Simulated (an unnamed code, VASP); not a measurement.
**GaN: VASP beside the unnamed code**

```xyz
2
Lattice="0.0000 2.2832 2.2832 2.2832 0.0000 2.2832 2.2832 2.2832 0.0000" Properties=species:S:1:pos:R:3 pbc="T T T"
Ga    0.0000    0.0000    0.0000
N     1.1416    1.1416    1.1416
```

Alike in both runs: task single point; functional B3LYP; k mesh 5 × 5 × 5; occupations fermi-dirac, width 0.05 eV; no spin polarisation.

|  | VASP | unnamed code |
| --- | --- | --- |
| version | VASP 6.6.1 | unnamed code |
| potentials or method | VASP PAW PBE potentials, release 64 (Ga_d, N_h) | unnamed-code PAW |
| plane-wave cutoff (eV) | 1000 | 420 |
| valence electrons in the cell | 18 | 18 |

```csv
,VASP,unnamed code,unnamed code less VASP
gap on the k mesh at the Fermi level (eV),3.13,3.10,-0.032
least direct gap on the mesh (eV),3.13,3.10,-0.032
```

VASP's potentials were made for PBE, not for B3LYP.

The k mesh is coarse, so the values compare programs but aren't converged. Noted on the unnamed code's run: odd divisions of the mesh miss points on the zone boundary, where band edges often lie, so the gap on the mesh can be too wide.

Time and hardware:

- unnamed code: 7.8 s of wall time on 2 threads of an Arm Neoverse V1, started by `dft run input.yaml --threads 2 --pin off --max-ram 5632MiB --backend cpu --events-out ev --progress --plain --runs-dir out`.

Each time is that of a single run on a host shared with other jobs, which can slow it. A run may also have computed things that aren't shown. The unnamed code was a development build.
